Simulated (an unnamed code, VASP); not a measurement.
**TaF3: VASP beside the unnamed code**

The input INCAR:

```
ALGO = Normal
EDIFF = 1E-6
ENCUT = 520
GGA = PE
ISIF = 2
ISMEAR = 0
LASPH = True
LCHARG = False
LREAL = False
LWAVE = False
NBANDS = 24
NELM = 80
PREC = Accurate
SIGMA = 0.15
```

KPOINTS

```
k-points
0
Gamma
  14 14 14
```

POSCAR

```
TaF3
1.0
    3.8382664143      0.0000000000      0.0000000000
    0.0000000000      3.8382664143      0.0000000000
    0.0000000000      0.0000000000      4.0301797350
Ta F
1 3
Direct
    0.0000000000      0.0000000000      0.0000000000
    0.5000000000      0.0000000000      0.0000000000
    0.0000000000      0.5000000000      0.0000000000
    0.0000000000      0.0000000000      0.5000000000
```

Input for the unnamed code:

```yaml
crystal:
  lattice:
    - [3.8382664143, 0.0, 0.0]
    - [0.0, 3.8382664143, 0.0]
    - [0.0, 0.0, 4.030179735]
  atoms:
    - { symbol: Ta, position: [0.0, 0.0, 0.0] }
    - { symbol: F, position: [0.5, 0.0, 0.0] }
    - { symbol: F, position: [0.0, 0.5, 0.0] }
    - { symbol: F, position: [0.0, 0.0, 0.5] }
basis:
  ecutwfc: 420
kpoints:
  mp_grid: { grid: [14, 14, 14] }
hamiltonian:
  xc: pbe
scf:
  occupations: { method: gaussian, width: 0.15 }
output:
  forces: true
  stress: true
  eigenvalues: true
  write_density: true
  write_potential: true
  elf: true
  volumetric_format: npy
```

Alike in both runs: task single point; functional PBE; k mesh 14 × 14 × 14; occupations gaussian, width 0.15 eV; no spin polarisation.

```csv
,VASP,unnamed code
version,VASP 6.6.1,unnamed code
potentials or method,"VASP PAW PBE potentials, release 64 (Ta_pv, F)","scalar-relativistic, plane waves, PAW"
plane-wave cutoff (eV),520,420
valence electrons in the cell,32,34
```

|  | VASP | unnamed code | unnamed code less VASP |
| --- | --- | --- | --- |
| gap on the k mesh at the Fermi level (eV) | none | none | - |
| pressure (GPa) | 26.9 | 26.4 | -0.50 |
| traceless stress, the component that is largest in VASP (GPa) | -13.69 | -13.43 | +0.261 |

A gap of «none» marks a metal or a gap that the smearing closes. With one functional, cell and mesh, what is left measures potentials, basis and numerics. VASP's potentials hold 32 valence electrons a cell and the unnamed code's 34, so a difference there can come from the potentials and not from the codes.

Neither program's run includes spin-orbit coupling.

How long it took:

- unnamed code: 23 s of wall time on 1 thread of an Arm Neoverse V2, started by `dft run input.yaml --threads 1 --pin off --max-ram 2560MiB --backend cpu --events-out ev --progress --plain --runs-dir out`.

Each time is that of a single run on a shared host, so it is rough. A time includes anything else that the run computed. The unnamed code was a development build.
